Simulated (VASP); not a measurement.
## ZrO2: single point with PBE

The system is ZrO2.

```
Zr O
1.0
     4.09167    0.00000    0.00000
     0.00000    4.09167    0.00000
     0.00000    0.00000   10.92182
Zr O
4 8
Cartesian
  0.0000 0.0000 0.0000
  0.0000 2.0458 2.7305
  2.0458 2.0458 5.4609
  2.0458 0.0000 8.1914
  2.0458 2.0458 3.2762
  0.0000 0.0000 2.1847
  0.0000 2.0458 4.9152
  0.0000 2.0458 0.5457
  0.0000 0.0000 8.7371
  2.0458 2.0458 7.6456
  2.0458 0.0000 10.3761
  2.0458 0.0000 6.0066
```

This cell differs from its parent crystal: equal strain along all axes, cell held: +1.5 %, then relaxed in part.

```yaml
Program: VASP 6.6.1
Task: single point
Functional: PBE
Potentials_or_basis: VASP PAW PBE potentials, release 64 (Zr_sv, O)
Cutoff: 600 eV
k_mesh: 6 × 6 × 2
Occupations: gaussian, width 0.02 eV
Spin: no spin polarisation
Dipole_correction: no
Further_INCAR_settings: ALGO = Normal; EDIFF = 1e-06; NBANDS = 60
```

```yaml
Pressure: -7.0 GPa
Largest_force: 0.004 eV/Å
Band_gap_on_the_k_mesh: 3.76 eV
```

Forces in eV/Å, atoms in the order of the input:
```
Zr   0.000  0.000  0.000
Zr   0.000  0.000  0.000
Zr   0.000  0.000  0.000
Zr   0.000  0.000  0.000
O    0.000  0.000 -0.004
O    0.000  0.000  0.004
O    0.000  0.000  0.004
O    0.000  0.000 -0.004
O    0.000  0.000 -0.004
O    0.000  0.000  0.004
O    0.000  0.000  0.004
O    0.000  0.000 -0.004
```

Stress tensor (GPa, compression positive):
```
-7.31  0.00  0.00
 0.00 -7.31  0.00
 0.00  0.00 -6.46
```

Levels at points of the mesh, in eV from the valence-band top:
| k point | band 44 | band 45 | band 46 | band 47 | band 48 | band 49 | band 50 | band 51 | band 52 | band 53 |
| --- | --- | --- | --- | --- | --- | --- | --- | --- | --- | --- |
| (0.00, 0.00, 0.00) | -0.38 | -0.21 | -0.21 | 0.00 | 0.00 | 3.76 | 4.21 | 4.21 | 4.72 | 5.53 |
| (0.50, 0.00, 0.00) | -0.78 | -0.47 | -0.47 | -0.34 | -0.34 | 5.12 | 5.12 | 5.13 | 5.13 | 5.38 |
| (0.50, 0.50, 0.00) | -1.22 | -0.06 | -0.06 | -0.06 | -0.06 | 4.97 | 4.97 | 4.97 | 4.97 | 5.20 |
| (0.00, 0.00, 0.50) | -0.52 | -0.08 | -0.08 | -0.08 | -0.08 | 3.89 | 3.89 | 4.56 | 4.56 | 6.06 |
| (0.50, 0.00, 0.50) | -0.51 | -0.51 | -0.51 | -0.35 | -0.35 | 5.05 | 5.05 | 5.06 | 5.06 | 5.44 |
| (0.50, 0.50, 0.50) | -0.95 | -0.20 | -0.20 | -0.20 | -0.20 | 5.06 | 5.06 | 5.06 | 5.06 | 5.10 |

Run time: 9 min on 1 thread of Intel Xeon 8259CL (shared host), peak memory 0.43 GiB.

Caveat: the cell differs from its parent crystal (equal strain along all axes, cell held: +1.5 %, then relaxed in part); the cell stands under tension. A k mesh can miss the band edges.
